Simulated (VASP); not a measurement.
# Ga3CuAg5Sn2Au (P1) in VASP: further runs

Runs on Ga3CuAg5Sn2Au. Level: PBE. Tasks: single point.

All numbers are computed with VASP 6.6.1; they aren't measurements. Logs are shortened: lines on timing, memory, paths and dates and some standing lists are left out, and cuts for length are marked.

### Step 1. The cell of the first run

The typed cell holds 12 atoms: a = 6.230 Å, b = 6.299 Å, c = 6.673 Å, α = 89.33°, β = 90.22°, γ = 119.04°.

### Step 2. Single point, PBE

INCAR reads:

```
SYSTEM = Ga3CuAg5Sn2Au
ALGO     = Fast           ! electronic algorithm
EDIFF    = 1E-6           ! SCF threshold, eV
ENCUT    = 520            ! plane-wave cutoff, eV
GGA      = PE             ! functional
ISIF     = 2              ! what is computed and relaxed
ISMEAR   = 0              ! smearing method
ISYM     = 0            
LASPH    = .TRUE.         ! aspherical terms in the spheres
LCHARG   = .FALSE.        ! write CHGCAR
LREAL    = .FALSE.        ! projectors in reciprocal space
LWAVE    = .FALSE.        ! write WAVECAR
NBANDS   = 84             ! bands
NELM     = 80             ! most SCF steps
PREC     = Accurate       ! precision mode
SIGMA    = 0.1            ! smearing width, eV
```

KPOINTS reads:

```
Automatic mesh
0
Gamma
  3 3 2
  0 0 0.5
```

POSCAR reads:

```
Ga3CuAg5Sn2Au
1.0
   -4.4119851213     -4.3983242730      0.0330579099
   -0.0788542283      4.4441205914      4.4636135815
   -3.8595729531      3.8789700147     -3.8196087765
Cu Ga Ag Sn Au
1 3 5 2 1
Direct
    0.3135703326      0.1337915274      0.6856557755
    0.4843821713      1.0086174987     -0.0031803449
    1.0238258840      1.0123693750      0.0018530164
    0.1927179909      0.8846128282      0.3607085170
    0.6439154200      0.3252130885      0.3431114425
    0.4927685515      0.4743460501     -0.0202279489
    0.8438748530      0.6782425863      0.6584529742
    0.3374140823      0.6722829383      0.6575523411
    0.6583764751      0.8284607999      0.2954043147
    0.8282160887      0.1485639966      0.6604972423
    1.0105797018      0.5145406972      1.0245391101
    0.1724634818      0.3115706422      0.3394118765
```

Potentials or basis: VASP PAW PBE potentials, release 64 (Cu, Ga_d, Ag, Sn_d, Au).

Run with:

```sh
$ cat potpaw_PBE.64/Cu/POTCAR potpaw_PBE.64/Ga_d/POTCAR potpaw_PBE.64/Ag/POTCAR potpaw_PBE.64/Sn_d/POTCAR potpaw_PBE.64/Au/POTCAR > POTCAR
$ mpirun -np 1 vasp_std > vasp.out
```

OUTCAR:

```text
SYSTEM = Ga3CuAg5Sn2Au
   EDIFF = 1E-6
   ENCUT = 520
   GGA = PE
   ISIF = 2
   ISMEAR = 0
   ISYM = 0
   LASPH = .TRUE.
   LREAL = .FALSE.
   NELM = 80
   PREC = Accurate

 ion  position               nearest neighbor table
   1  0.314  0.134  0.686-   4 2.58   2 2.61   3 2.64   6 2.73  12 2.87   5 2.91   7 2.95   8 2.99
                            10 3.07  10 3.17
   2  0.484  0.009  0.997-   1 2.61   9 2.75   3 2.88   4 2.90   6 2.91   5 2.91  10 2.93   8 2.94
                            11 3.08  11 3.29
   3  0.024  0.012  0.002-   1 2.64   9 2.79  12 2.81   4 2.87   2 2.88  10 2.89   7 2.96   6 2.96
                            11 3.10  11 3.21
   4  0.193  0.885  0.361-   1 2.58  12 2.75   7 2.76   8 2.76   5 2.84   3 2.87   2 2.90  11 3.05
                             9 3.12   9 3.20
   5  0.644  0.325  0.343-   4 2.84  10 2.87   7 2.89  12 2.90   6 2.90   2 2.91   1 2.91  11 2.91
                             9 3.14   9 3.19  12 3.34
   6  0.493  0.474  0.980-   1 2.73   8 2.86   7 2.88   9 2.89   5 2.90   2 2.91   3 2.96  12 2.96
                            11 3.12  11 3.15
   7  0.844  0.678  0.658-   4 2.76   6 2.88   5 2.89   1 2.95   3 2.96  10 3.01  11 3.01   9 3.01
                             8 3.09   8 3.14  10 3.29
   8  0.337  0.672  0.658-   4 2.76   6 2.86  12 2.93   2 2.94   9 2.98   1 2.99  11 3.02  10 3.07
                             7 3.09   7 3.14  10 3.28
   9  0.658  0.828  0.295-   2 2.75   3 2.79   6 2.89   8 2.98   7 3.01  10 3.02   4 3.12   5 3.14
                            12 3.19   5 3.19   4 3.20  12 3.20
  10  0.828  0.149  0.660-  12 2.84   5 2.87   3 2.89   2 2.93   7 3.01   9 3.02   8 3.07   1 3.07
                             1 3.17  11 3.17   8 3.28   7 3.29
  11  0.011  0.515  0.025-  12 2.87   5 2.91   7 3.01   8 3.02   4 3.05   2 3.08   3 3.10   6 3.12
                             6 3.15  10 3.17   3 3.21   2 3.29
  12  0.172  0.312  0.339-   4 2.75   3 2.81  10 2.84  11 2.87   1 2.87   5 2.90   8 2.93   6 2.96
                             9 3.19   9 3.20   5 3.34

IMPORTANT INFORMATION: All symmetrisations will be switched off!
NOSYMM: (Re-)initialisation of all symmetry stuff for point group C_1.

----------------------------------------------------------------------------------------

                                     Primitive cell

  volume of cell :     228.9371

  direct lattice vectors                    reciprocal lattice vectors
    -4.411985121 -4.398324273  0.033057910    -0.149774888 -0.076566167  0.073585871
    -0.078854228  4.444120591  4.463613581    -0.072821962  0.074167307  0.148903845
    -3.859572953  3.878970015 -3.819608776    -0.086396373  0.086009615 -0.087160282

  length of vectors
     6.229924714  6.299227891  6.673239315     0.183602220  0.181593454  0.149862944

  position of ions in fractional coordinates (direct lattice)
[... 101 lines left out ...]
   IMIX   =      4    mixing-type and parameters
     AMIX     =   0.40;   BMIX     =  1.00
     AMIX_MAG =   1.60;   BMIX_MAG =  1.00
  volume/ion in A,a.u.               =      19.08       128.75
  Fermi-wavevector in a.u.,A,eV,Ry     =   1.402675  2.650671 26.769411  1.967496
  Thomas-Fermi vector in A             =   2.525413
   LORBIT       =      0    0 simple, 1 ext, 2 COOP (PROOUT), +10 PAW based schemes
   GGA     = PE    functional components
   LHFCALC =     F    Hartree Fock is set to
   AEXX    =    0.0000 exact exchange contribution
   IVDW    =     0    specifies the selected vdW correction
   LEPSILON=     F    determine dielectric tensor
   LRPA    =     F    only Hartree local field effects (RPA)
 non-spin polarized calculation
 RMM-DIIS sequential band-by-band and
 Gauss-broadening in eV      SIGMA  =   0.10
  energy-cutoff  :      520.00
  volume of cell :      228.94
 maximum number of plane-waves:      6176
 NGX is ok and might be reduce to    48

 number of electron     143.9999990 magnetization

 Free energy of the ion-electron system (eV)
  ---------------------------------------------------
  ext. energy  EPLUGINS =         0.00000000
  ---------------------------------------------------
  free energy    TOTEN  =       -36.87171557 eV

  energy without entropy =      -36.85686348  energy(sigma->0) =      -36.86428952

 E-fermi :   7.5085     XC(G=0): -11.4331

 val. band max:        7.4955333079   @ k =  -0.0000   0.0000   0.2500
 cond. band min:       7.5427531099   @ k =  -0.3333  -0.3333   0.2500
 fundamental gap:      0.0472198021
 Fermi energy:         7.5085468896

 k-point     1 :      -0.0000    0.0000    0.2500
  band No.  band energies     occupation
      1     -14.2114      2.00000
      2     -14.2014      2.00000
      3     -14.1790      2.00000
      4     -14.1765      2.00000
      5     -14.1542      2.00000
      6     -13.8520      2.00000
[... 772 lines left out ...]
     83      11.7931      0.00000
     84      12.5857      0.00000

------------------------ aborting loop because EDIFF is reached ----------------------------------------

  FORCE on cell =-STRESS in cart. coord.  units (eV):
  Direction    XX          YY          ZZ          XY          YZ          ZX
  --------------------------------------------------------------------------------------
  -------------------------------------------------------------------------------------
  Total        0.0652782      0.0428891      0.0889523      0.0020858     -0.0600859      0.0271844
  in kB        0.4568385      0.3001520      0.6225174      0.0145970     -0.4205009      0.1902453
  external PRESSURE =       0.4598360 kB  Pullay stress =       0.0000000 kB

 VOLUME and BASIS-vectors are now :
 -----------------------------------------------------------------------------
  energy-cutoff  :      520.00
  volume of cell :      228.94
      direct lattice vectors                 reciprocal lattice vectors
    -4.411985121 -4.398324273  0.033057910    -0.149774888 -0.076566167  0.073585871
    -0.078854228  4.444120591  4.463613581    -0.072821962  0.074167307  0.148903845
    -3.859572953  3.878970015 -3.819608776    -0.086396373  0.086009615 -0.087160282

 POSITION                                       TOTAL-FORCE (eV/Angst)
 -----------------------------------------------------------------------------------
     -4.04036      1.87504     -2.01138        -0.003162      0.003551      0.010705
     -5.98506      1.77446     -3.75298        -0.008582      0.001035      0.003395
     -0.11325     -0.04264      0.04892         0.000347      0.006195     -0.008388
     -2.31221      4.48287      2.57718         0.012685     -0.016516     -0.003746
     -4.19085     -0.05594      0.16236         0.004636      0.003331      0.015258
     -5.99299      3.74120     -1.60876         0.003160      0.007410     -0.001261
     -6.31799      1.85668      0.54028         0.010239     -0.001997     -0.005647
     -4.07955      4.05428      0.50037         0.000316     -0.001156     -0.003193
     -4.11021      1.93189      2.59136         0.001159     -0.000775     -0.010376
     -6.21503     -0.42048     -1.83233        -0.003152     -0.004700     -0.002027
     -0.18196      2.33533      2.20333        -0.003808      0.004855      0.010941
     -2.09546      1.94268      0.10001        -0.013839     -0.001234     -0.005661
 -----------------------------------------------------------------------------------
    total drift:                               -0.000119     -0.000034      0.000292

  FREE ENERGIE OF THE ION-ELECTRON SYSTEM (eV)
  ---------------------------------------------------
  free  energy   TOTEN  =       -36.8717155739 eV

  energy  without entropy=      -36.8568634760  energy(sigma->0) =      -36.86428952
```

OSZICAR:

```text
N       E                     dE             d eps       ncg     rms          rms(c)
DAV:   1     0.186903597983E+04    0.18690E+04   -0.62338E+04  1656   0.267E+03
DAV:   2     0.336123337427E+03   -0.15329E+04   -0.14725E+04  1512   0.816E+02
DAV:   3    -0.896953099190E+01   -0.34509E+03   -0.32016E+03  1612   0.265E+02
[... 11 lines left out ...]
RMM:  15    -0.368717002946E+02    0.73889E-05   -0.45541E-04  2561   0.852E-02    0.151E-02
RMM:  16    -0.368717143429E+02   -0.14048E-04   -0.16336E-04  2236   0.470E-02    0.196E-02
RMM:  17    -0.368717132485E+02    0.10945E-05   -0.59044E-05  2062   0.371E-02    0.772E-03
RMM:  18    -0.368717150106E+02   -0.17621E-05   -0.25531E-05  2099   0.203E-02    0.490E-03
RMM:  19    -0.368717155739E+02   -0.56333E-06   -0.91944E-06  1551   0.110E-02
   1 F= -.36871716E+02 E0= -.36864290E+02  d E =-.148521E-01
```

stdout:

```text
POSCAR found type information on POSCAR CuGaAgSnAu
 POSCAR found :  5 types and      12 ions
 scaLAPACK will be used
 LDA part: xc-table for (Slater+PW92), standard interpolation
 POSCAR, INCAR and KPOINTS ok, starting setup
 FFT: planning ... GRIDC
 FFT: planning ... GRID_SOFT
 FFT: planning ... GRID
 WAVECAR not read
 entering main loop
```

Run time: 8.2 min. Hardware: 1 thread of Intel Xeon Platinum 8375C at 2.90GHz (Ice Lake), shared host; peak memory 0.43 GiB.

What came out:

- Free energy: -36.8717 eV
- Pressure: 0.0 GPa
- Largest force: 0.021 eV/Å
- Band gap on the k mesh: zero (bands 72 and 73 overlap by 0.57 eV)

Forces in eV/Å, atoms in the order of the input:
```
Cu  -0.003  0.004  0.011
Ga  -0.009  0.001  0.003
Ga   0.000  0.006 -0.008
Ga   0.013 -0.017 -0.004
Ag   0.005  0.003  0.015
Ag   0.003  0.007 -0.001
Ag   0.010 -0.002 -0.006
Ag   0.000 -0.001 -0.003
Ag   0.001 -0.001 -0.010
Sn  -0.003 -0.005 -0.002
Sn  -0.004  0.005  0.011
Au  -0.014 -0.001 -0.006
```

Caveat: the k points lie up to 0.47 Å⁻¹ apart, too coarse for converged energies and pressures of a metal; spin-orbit coupling is left out, which moves the levels of the heavy elements.

### Step 3. Single point, PBE

INCAR reads:

```
ALGO = Fast
EDIFF = 1E-6
ENCUT = 520
GGA = PE
ISIF = 2
ISMEAR = 0
ISYM = 0
LASPH = T
LCHARG = F
LREAL = F
LWAVE = F
NBANDS = 84
NELM = 80
PREC = Accurate
SIGMA = 0.1
```

KPOINTS is that of step 2.

POSCAR reads:

```
Ga3CuAg5Sn2Au
1.0
   -3.7986319265     -4.4938233527     -0.4430495679
    0.0430486576      4.8938242629      4.6562905249
   -4.0783837581      4.3305256163     -4.1360405359
Cu Ga Ag Sn Au
1 3 5 2 1
Direct
    0.6169834233      0.1089103421      1.0847497425
    0.7578634902      0.1267913235      0.6385040866
    0.6686976914      0.3707752205      0.3529653225
    0.6222972963      0.7710921079      0.3335327103
    0.3258215176      0.1754157210      0.6571252772
    0.0963560710      0.2727212569      0.3215308994
    0.8422424077      0.6634131735      0.6567106690
    0.3000622041      0.6050167228      0.6370856478
    0.1962185939      0.8645669154      0.3386912195
   -0.0458317344     -0.0083907394      0.9654423267
    0.1171729191      0.6010026375     -0.0055305134
    0.5103617801      0.4530775393      0.0080422627
```

Potentials or basis: VASP PAW PBE potentials, release 64 (Cu, Ga_d, Ag, Sn_d, Au).

Run with:

```sh
$ cat potpaw_PBE.64/Cu/POTCAR potpaw_PBE.64/Ga_d/POTCAR potpaw_PBE.64/Ag/POTCAR potpaw_PBE.64/Sn_d/POTCAR potpaw_PBE.64/Au/POTCAR > POTCAR
$ mpirun -np 1 vasp_std > vasp.out
```

Wall time 8.3 min (1 thread of Intel Xeon Platinum 8375C at 2.90GHz (Ice Lake), shared host); peak memory 0.44 GiB.

The run converged. Its results:

```
Free energy            : -37.0262 eV
Pressure               : -0.1 GPa
Largest force          : 0.020 eV/Å
Band gap on the k mesh : zero (bands 72 and 73 overlap by 0.78 eV)
```

Forces in eV/Å, atoms in the order of the input:
```
Cu   0.006 -0.008  0.012
Ga   0.001 -0.007 -0.001
Ga  -0.002  0.009  0.001
Ga  -0.008  0.011 -0.006
Ag   0.003  0.011 -0.004
Ag  -0.004  0.002 -0.001
Ag  -0.006  0.000 -0.001
Ag  -0.003  0.002 -0.004
Ag  -0.011  0.011 -0.010
Sn   0.002 -0.009  0.006
Sn   0.012 -0.016  0.001
Au   0.010 -0.006  0.008
```

Stress tensor (GPa, compression positive):
```
-0.09 -0.04 -0.06
-0.04 -0.08 -0.01
-0.06 -0.01 -0.04
```

Levels at points of the mesh, in eV from the Fermi level:
```tsv
k point	band 70	band 71	band 72	band 73	band 74	band 75
(0.00, 0.00, 0.25)	-1.51	-1.19	-0.96	-0.61	-0.30	0.47
```

Caveat: the k points lie up to 0.43 Å⁻¹ apart, too coarse for converged energies and pressures of a metal; spin-orbit coupling is left out, which moves the levels of the heavy elements.

The gap in the log of VASP goes by the Fermi energy; the results here count the filled bands.